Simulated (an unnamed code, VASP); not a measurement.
## One calculation of PbSe, two programs

INCAR

```
SYSTEM = PbSe
PREC = Accurate ; ENCUT = 600
EDIFF = 1E-7 ; ISMEAR = -1
SIGMA = 0.05 ; LREAL = .FALSE.
LASPH = .TRUE. ; NELM = 100
ALGO = Normal ; ISIF = 3
LWAVE = .FALSE. ; LCHARG = .FALSE.
GGA = RP ; IVDW = 12
IBRION = 2 ; NSW = 80
EDIFFG = -0.02
```

File KPOINTS:

```
Automatic mesh
0
G
  8 8 8
  0 0 0
```

File POSCAR:

```
PbSe
1.0
    0.0000000000      3.0606500000      3.0606500000
    3.0606500000      0.0000000000      3.0606500000
    3.0606500000      3.0606500000      0.0000000000
Pb Se
1 1
Direct
    0.0000000000      0.0000000000      0.0000000000
    0.5000000000      0.5000000000      0.5000000000
```

Contents of input.yaml:

```yaml
crystal:
  lattice:
    - [0.0, 3.06065, 3.06065]
    - [3.06065, 0.0, 3.06065]
    - [3.06065, 3.06065, 0.0]
  atoms:
    - { symbol: Pb, position: [0.0, 0.0, 0.0] }
    - { symbol: Se, position: [0.5, 0.5, 0.5] }
kpoints:
  mp_grid: { grid: [8, 8, 8] }
scf:
  occupations: { method: fermi_dirac, width: 0.05 }
hamiltonian:
  xc: rpbe
  dispersion: d3bj
  pseudopotentials: { kind: all_electron, lapw: { basis_error: 0.001 } }
output:
  forces: true
  stress: true
relax:
  f_tol: 0.02
  max_steps: 60
  cell: {}
```

Alike in both runs: task relaxation of cell and atoms; functional RPBE; dispersion D3(BJ); k mesh 8 × 8 × 8; occupations fermi-dirac, width 0.05 eV; no spin polarisation.

|  | VASP | unnamed code |
| --- | --- | --- |
| version | VASP 6.6.1 | unnamed code |
| potentials or method | VASP PAW PBE potentials, release 64 (Pb_d, Se), cutoff 600 eV | all-electron LAPW, scalar-relativistic |

VASP gave:

* relaxed volume (Å³/atom): 23.74
* relaxed cell length with the largest relative difference (Å): 4.064

What did the unnamed code give for the same quantities?

Relaxed volume (Å³/atom): 23.69; relaxed cell length with the largest relative difference (Å): 4.062.

VASP's potentials were made for PBE, not for RPBE. The unnamed code ran all-electron here, and VASP with PAW potentials.

Spin-orbit coupling is off throughout. Noted on VASP's run: the volume moved by over 15 %. Noted on the unnamed code's run: the volume moved by over 15 %.

Cost of the runs:

- unnamed code: 36 s of wall time on 1 thread of an Arm Neoverse V1, started by `dft run input.yaml --threads 1 --pin off --max-ram 3072MiB --backend cpu --events-out ev --progress --plain --runs-dir out`.

Each time is that of a single run on a shared host, so it is rough. The unnamed code's time covers its whole relaxation, of 6 steps. The unnamed code was a development build. These times show the scale of the cost.
